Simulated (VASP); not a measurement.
# Ir3Cl in VASP: relaxation of the atoms with PBE

Aim: the relaxation of the atoms of Ir3Cl with PBE.

Program: VASP 6.6.1. These are calculated values, not measurements. Logs are shortened: lines on timing, memory, paths and dates and some standing lists are left out, and cuts for length are marked.

### Step 1. The cell of the first run

The cell holds a slab with vacuum, 4 atoms: a = 2.737 Å, b = 2.737 Å, c = 19.188 Å, α = 90.00°, β = 90.00°, γ = 90.00°.

### Step 2. Relaxation of the atoms, PBE

File INCAR:

```
SYSTEM = Ir3Cl
  PREC = Accurate
  ENCUT = 520
  EDIFF = 1E-7
  ISMEAR = 0
  SIGMA = 0.1
  LREAL = .FALSE.
  LASPH = .TRUE.
  NELM = 100
  ALGO = Normal
  ISIF = 2
  LWAVE = .FALSE.
  LCHARG = .FALSE.
  LDIPOL = .TRUE.
  IDIPOL = 3
  DIPOL = 0.5 0.5 0.354
  GGA = PE
  IBRION = 2
  NSW = 36
  EDIFFG = -0.025
```

File KPOINTS:

```
regular mesh
0
G
  10 10 1
  0 0 0
```

File POSCAR:

```
Ir3Cl
1.0
    2.7367600872      0.0000000000      0.0000000000
    0.0000000000      2.7367600872      0.0000000000
    0.0000000000      0.0000000000     19.1883373425
Ir Cl
3 1
Selective dynamics
Direct
    0.5000000000      0.5000000000      0.2084599582  F F F
    0.0000000000      0.0000000000      0.3045662601  F F F
    0.5000000000      0.5000000000      0.4006776202  F F F
    0.8333333333      0.8333333333      0.5028720916  F F T
```

Potentials or basis: VASP PAW PBE potentials, release 64 (Ir, Cl).

Launch:

```
$ cat potpaw_PBE.64/Ir/POTCAR potpaw_PBE.64/Cl/POTCAR > POTCAR
$ mpirun -np 1 vasp_std > vasp.out
```

OUTCAR:

```text
SYSTEM = Ir3Cl
   PREC = Accurate
   ENCUT = 520
   EDIFF = 1E-7
   ISMEAR = 0
   LREAL = .FALSE.
   LASPH = .TRUE.
   NELM = 100
   ISIF = 2
   GGA = PE
   IBRION = 2
   NSW = 36
   EDIFFG = -0.025

 ion  position               nearest neighbor table
   1  0.500  0.500  0.208-   2 2.67   2 2.67   2 2.67   2 2.67
   2  0.000  0.000  0.305-   1 2.67   1 2.67   1 2.67   1 2.67   3 2.67   3 2.67   3 2.67   3 2.67

   3  0.500  0.500  0.401-   4 2.35   2 2.67   2 2.67   2 2.67   2 2.67   4 2.83   4 2.83
   4  0.833  0.833  0.503-   3 2.35   3 2.83   3 2.83

  LATTYP: Found a simple tetragonal cell.
 ALAT       =     2.7367600872
 C/A-ratio  =     7.0113333764

  Lattice vectors:

 A1 = (   2.7367600872,   0.0000000000,   0.0000000000)
 A2 = (   0.0000000000,   2.7367600872,   0.0000000000)
 A3 = (   0.0000000000,   0.0000000000,  19.1883373425)

Analysis of symmetry for initial positions (statically):
=====================================================================
 Subroutine PRICEL returns:
 Original cell was already a primitive cell.

 Routine SETGRP: Setting up the symmetry group for a
 simple tetragonal supercell.

 Subroutine GETGRP returns: Found  2 space group operations
 (whereof  2 operations were pure point group operations)
 out of a pool of 16 trial point group operations.

The static configuration has the point symmetry C_1h.

Analysis of symmetry for dynamics (positions and initial velocities):
=====================================================================
 Subroutine PRICEL returns:
 Original cell was already a primitive cell.

 Routine SETGRP: Setting up the symmetry group for a
 simple tetragonal supercell.

 Subroutine GETGRP returns: Found  2 space group operations
 (whereof  2 operations were pure point group operations)
 out of a pool of 16 trial point group operations.

The dynamic configuration has the point symmetry C_1h.

Analysis of constrained symmetry for selective dynamics:
=====================================================================
 Subroutine PRICEL returns:
 Original cell was already a primitive cell.

 Routine SETGRP: Setting up the symmetry group for a
 simple tetragonal supercell.
[... 154 lines left out ...]
  ext. energy  EPLUGINS =         0.00000000
  ---------------------------------------------------
  free energy    TOTEN  =       -25.79939284 eV

  energy without entropy =      -25.78235869  energy(sigma->0) =      -25.79087577

------------------------ aborting loop because EDIFF is reached ----------------------------------------

  FORCE on cell =-STRESS in cart. coord.  units (eV):
  Direction    XX          YY          ZZ          XY          YZ          ZX
  --------------------------------------------------------------------------------------
  -------------------------------------------------------------------------------------
  Total        3.3181736      3.3181736      2.6951921      0.6089910      0.1571358      0.1571349
  in kB       36.9912392     36.9912392     30.0461969      6.7890762      1.7517608      1.7517517
  external PRESSURE =      34.6762251 kB  Pullay stress =       0.0000000 kB
[... 27 lines left out ...]
 number of electron      33.9999995 magnetization

------------------------ aborting loop because EDIFF is reached ----------------------------------------

 vacuum level on the upper side and lower side of the slab       (xc-potential included)        -0.098        -0.248

  FORCE on cell =-STRESS in cart. coord.  units (eV):
  Direction    XX          YY          ZZ          XY          YZ          ZX
  --------------------------------------------------------------------------------------
  -------------------------------------------------------------------------------------
  Total        2.8962601      2.8962601      2.0002223      0.4285884     -0.1189540     -0.1189547
  in kB       32.2877171     32.2877171     22.2986228      4.7779343     -1.3261078     -1.3261152
  external PRESSURE =      28.9580190 kB  Pullay stress =       0.0000000 kB
[... 19 lines left out ...]
  FREE ENERGIE OF THE ION-ELECTRON SYSTEM (eV)
  ---------------------------------------------------
  free  energy   TOTEN  =       -25.8340073032 eV

  energy  without entropy=      -25.8182124956  energy(sigma->0) =      -25.82610990

 dipolmoment           0.000000      0.000000     -0.020630 electrons x Angstroem

--------------------------------------- Ionic step        3  -------------------------------------------

 number of electron      33.9999995 magnetization

------------------------ aborting loop because EDIFF is reached ----------------------------------------
[... 33 lines left out ...]
--------------------------------------- Ionic step        4  -------------------------------------------

 number of electron      33.9999994 magnetization

 dipolmoment           0.000000      0.000000      0.012262 electrons x Angstroem

 Free energy of the ion-electron system (eV)
  ---------------------------------------------------
  ext. energy  EPLUGINS =         0.00000000
  ---------------------------------------------------
  free energy    TOTEN  =       -25.86597204 eV

  energy without entropy =      -25.85230907  energy(sigma->0) =      -25.85914056

 E-fermi :   0.4604     XC(G=0):  -6.2355

 val. band max:        0.4039538387   @ k =   0.4000   0.4000   0.0000
 cond. band min:       0.4705360883   @ k =   0.5000   0.5000   0.0000
 fundamental gap:      0.0665822497
 Fermi energy:         0.4603708921

 k-point     1 :       0.0000    0.0000    0.0000
  band No.  band energies     occupation
      1     -16.3959      2.00000
      2      -9.4240      2.00000
      3      -7.0494      2.00000
      4      -6.5362      2.00000
      5      -6.3615      2.00000
      6      -4.6091      2.00000
[... 565 lines left out ...]
     20       1.5369      0.00000
     21       3.3258      0.00000

 [... further k-points ...]

------------------------ aborting loop because EDIFF is reached ----------------------------------------

 vacuum level on the upper side and lower side of the slab       (xc-potential included)         0.132        -0.155

  FORCE on cell =-STRESS in cart. coord.  units (eV):
  Direction    XX          YY          ZZ          XY          YZ          ZX
  --------------------------------------------------------------------------------------
  -------------------------------------------------------------------------------------
  Total        2.0256611      2.0256611      0.5423555      0.1034176     -0.6331650     -0.6331654
  in kB       22.5822172     22.5822172      6.0462183      1.1529064     -7.0585692     -7.0585743
  external PRESSURE =      17.0702175 kB  Pullay stress =       0.0000000 kB
[... 19 lines left out ...]
  FREE ENERGIE OF THE ION-ELECTRON SYSTEM (eV)
  ---------------------------------------------------
  free  energy   TOTEN  =       -25.8659720408 eV

  energy  without entropy=      -25.8523090718  energy(sigma->0) =      -25.85914056

 reached required accuracy - stopping structural energy minimisation

 vacuum level on the upper side and lower side of the slab         6.060         5.766
```

Run time: 5.3 min. Hardware: 1 thread of Intel Xeon (Emerald Rapids), shared host; peak memory 0.29 GiB.

Results:

* Free energy: -25.8660 eV
* Energy gained by relaxing: 16.6 meV/atom
* Ionic steps: 4
* Band gap on the k mesh: zero (bands 17 and 18 overlap by 1.82 eV)

The path:
```tsv
step	energy change (eV)	largest force on free atoms (eV/Å)	pressure (GPa)
1	0.0000	0.9331	3.47
2	-0.0346	0.6134	2.90
3	-0.0662	0.0571	1.61
4	-0.0666	0.0109	1.71
```

Final structure:
```
Ir Cl
1.0
     2.73676    0.00000    0.00000
     0.00000    2.73676    0.00000
     0.00000    0.00000   19.18834
Ir Cl
3 1
Direct
  0.50000 0.50000 0.20846
  0.00000 0.00000 0.30457
  0.50000 0.50000 0.40068
  0.83333 0.83333 0.51116
```

Caveat: spin-orbit coupling is left out, which moves the levels of the heavy elements.

The gap in the log of VASP goes by the Fermi energy; the results here count the filled bands.